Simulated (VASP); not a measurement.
Al36GaH9C3N36, 85 atoms in the cell. The cell holds a slab with vacuum, 85 atoms: a = 9.336 Å, b = 9.964 Å, c = 21.788 Å, α = 90.00°, β = 90.00°, γ = 90.00°. 

```yaml
Program: VASP 6.6.1
Task: single point
Functional: PBEsol
Potentials_or_basis: VASP PAW PBE potentials, release 64 (Al, N, C, H, Ga_d)
Cutoff: 520 eV
k_mesh: 1 × 1 × 1
Occupations: gaussian, width 0.03 eV
Spin: no spin polarisation
Dipole_correction: no
Further_INCAR_settings: LREAL = Auto; ALGO = Normal; EDIFF = 1e-06; NBANDS = 209; NELMDL = -8
```

Potentials or basis: VASP PAW PBE potentials, release 64 (Al, N, C, H, Ga_d).

Launch:

```sh
$ cat potpaw_PBE.64/Al/POTCAR potpaw_PBE.64/N/POTCAR potpaw_PBE.64/C/POTCAR potpaw_PBE.64/H/POTCAR potpaw_PBE.64/Ga_d/POTCAR > POTCAR
$ mpirun -np 1 vasp_gam > vasp.out
```

Hardware: 1 thread of Oxide Virtual Turin-like Processor (shared host).

Q: Estimate the wall time of this run.

A: Run time: 29 min on 1 thread of Oxide Virtual Turin-like Processor, on a shared host, peak memory 1.7 GiB. Counts: scf iterations 33, k points 1.
